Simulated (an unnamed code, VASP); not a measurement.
# ZrO2 in VASP and in the unnamed code

```
Zr O
1.0
    -2.00760    2.00760    5.34589
     2.00760   -2.00760    5.34589
     2.00760    2.00760   -5.34589
Zr O
2 4
Direct
  0.75000 0.25000 0.50000
  0.00000 0.00000 0.00000
  0.54839 0.04839 0.50000
  0.95161 0.45161 0.50000
  0.20161 0.20161 0.00000
  0.79839 0.79839 0.00000
```

Alike in both runs: functional RPBE; k mesh 9 × 9 × 9; occupations fermi-dirac, width 0.05 eV; no spin polarisation.

|  | VASP | unnamed code |
| --- | --- | --- |
| version | VASP 6.6.1 | unnamed code |
| potentials or method | VASP PAW PBE potentials, release 64 (Zr_sv, O) | unnamed-code PAW |
| plane-wave cutoff (eV) | 600 | 420 |
| valence electrons in the cell | 48 | 48 |
| task | single point | band structure |

|  | VASP | unnamed code | unnamed code less VASP |
| --- | --- | --- | --- |
| gap on the k mesh at the Fermi level (eV) | 3.99 | 3.99 | +0.006 |
| least direct gap on the mesh (eV) | 4.19 | 4.20 | +0.005 |
| pressure (GPa) | 5.9 | 5.9 | -0.02 |
| traceless stress, the component that is largest in VASP (GPa) | 0.18 | 0.13 | -0.050 |
| rms of the force components (eV/Å) | 0.034 | 0.033 | -0.0011 |

VASP's potentials were made for PBE, not for RPBE. Atom by atom the forces differ by 0.001 eV/Å (rms over components). The functional is the same, so the differences come from potentials, cutoffs and numerics.

How long it took:

- unnamed code: 22 s of wall time on 2 threads of an Intel Xeon at 2.1 GHz (Emerald Rapids), started by `dft run input.yaml --threads 2 --pin off --max-ram 5632MiB --backend cpu --events-out ev --progress --plain --runs-dir out`.

Each time is that of a single run on a shared host, so it is rough. A run may also have computed things that aren't shown. The unnamed code was a development build.
